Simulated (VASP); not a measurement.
# Zn2BF: single point with PBE

Crystal: Zn2BF.

```xyz
4
Lattice="3.2969 0.0000 0.0000 -1.6484 2.8552 0.0000 0.0000 0.0000 6.5052" Properties=species:S:1:pos:R:3 pbc="T T T"
Zn    0.0000    1.9034    4.7879
Zn    1.6484    0.9517    1.9421
B     0.0000    1.9034    2.7630
F     0.0000    0.0000    5.8463
```

The cell was generated, and may not be a known phase.

```
Program                : VASP 6.6.1
Task                   : single point
Functional             : PBE
Potentials or basis    : VASP PAW PBE potentials, release 64 (Zn, B, F)
Cutoff                 : 600 eV
k mesh                 : 5 × 5 × 3
Occupations            : gaussian, width 0.15 eV
Spin                   : no spin polarisation
Dipole correction      : no
Further INCAR settings : ALGO = Normal; EDIFF = 1e-06; NBANDS = 25
```

```yaml
Pressure: 0.4 GPa
Largest_force: 0.070 eV/Å
Band_gap_on_the_k_mesh: zero (bands 17 and 18 overlap by 1.52 eV)
```

Forces on the atoms (eV/Å):
```
Zn   0.000  0.000 -0.028
Zn   0.000  0.000 -0.060
B    0.000  0.000  0.070
F    0.000  0.000  0.018
```

Stress tensor (GPa, compression positive):
```
0.29 0.00 0.00
0.00 0.29 0.00
0.00 0.00 0.50
```

Levels at points of the mesh, in eV from the Fermi level:
```tsv
k point	band 15	band 16	band 17	band 18	band 19	band 20
(0.00, 0.00, 0.00)	-4.94	-2.98	-0.83	3.11	3.11	5.42
```

Wall time 18 s on 1 thread of AMD EPYC 9R45 (Zen 5) (shared host), peak memory 0.16 GiB.

Caveat: the k points lie up to 0.44 Å⁻¹ apart, too coarse for converged energies and pressures of a metal.
